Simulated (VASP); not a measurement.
A run of VASP 6.6.1 is set up as follows.

Contents of INCAR:

```
PREC = Accurate
ENCUT = 600
EDIFF = 1E-7
ISMEAR = 0
SIGMA = 0.1
LREAL = F
LASPH = T
NELM = 100
ALGO = Normal
ISIF = 3
LWAVE = F
LCHARG = F
GGA = PE
IBRION = 2
NSW = 90
EDIFFG = -0.04
```

Contents of KPOINTS:

```
Automatic mesh
0
Gamma
  6 6 6
```

The input POSCAR:

```
Ca2I
1.0
    1.9026404078      1.0984899516      7.3667356686
   -1.9026404078      1.0984899516      7.3667356686
    0.0000000000     -2.1969799032      7.3667356686
Ca I
2 1
Direct
    0.7484000000      0.7484000000      0.7484000000
    0.5849000000      0.5849000000      0.5849000000
    0.0000000000      0.0000000000      0.0000000000
```

Potentials or basis: VASP PAW PBE potentials, release 64 (Ca_sv, I).

The run is started by

```console
$ cat potpaw_PBE.64/Ca_sv/POTCAR potpaw_PBE.64/I/POTCAR > POTCAR
$ mpirun -np 1 vasp_std > vasp.out
```

Task: What does it give for the relaxed cell?

Result: a = 8.195 Å, b = 8.195 Å, c = 8.195 Å, α = 28.87°, β = 28.87°, γ = 28.87°.

Task: Estimate the relaxed volume.

Result: 37.80 Å³/atom.

Task: Predict the space group after relaxing (to 0.1 Å).

Result: R3m (No. 160).

Final structure:
```cif
data_structure
_symmetry_space_group_name_H-M 'P 1'
_symmetry_Int_Tables_number 1
_cell_length_a 8.1948
_cell_length_b 8.1948
_cell_length_c 8.1948
_cell_angle_alpha 28.865
_cell_angle_beta 28.865
_cell_angle_gamma 28.865
_cell_volume 113.41
loop_
_atom_site_label
_atom_site_type_symbol
_atom_site_fract_x
_atom_site_fract_y
_atom_site_fract_z
_atom_site_occupancy
Ca1 Ca 0.76989 0.76989 0.76989 1
Ca2 Ca 0.56342 0.56342 0.56342 1
I1 I 0.99999 0.99999 0.99999 1
```

Caveat: the volume moved by over 15 % at a fixed basis, so the end points are rough.

Cost: the PBE cell relaxation behind this (3 atoms in its input) needed 23 min of wall time on one MPI rank of Intel Xeon Platinum 8488C (Sapphire Rapids). The host was shared with other jobs, which can slow a run.
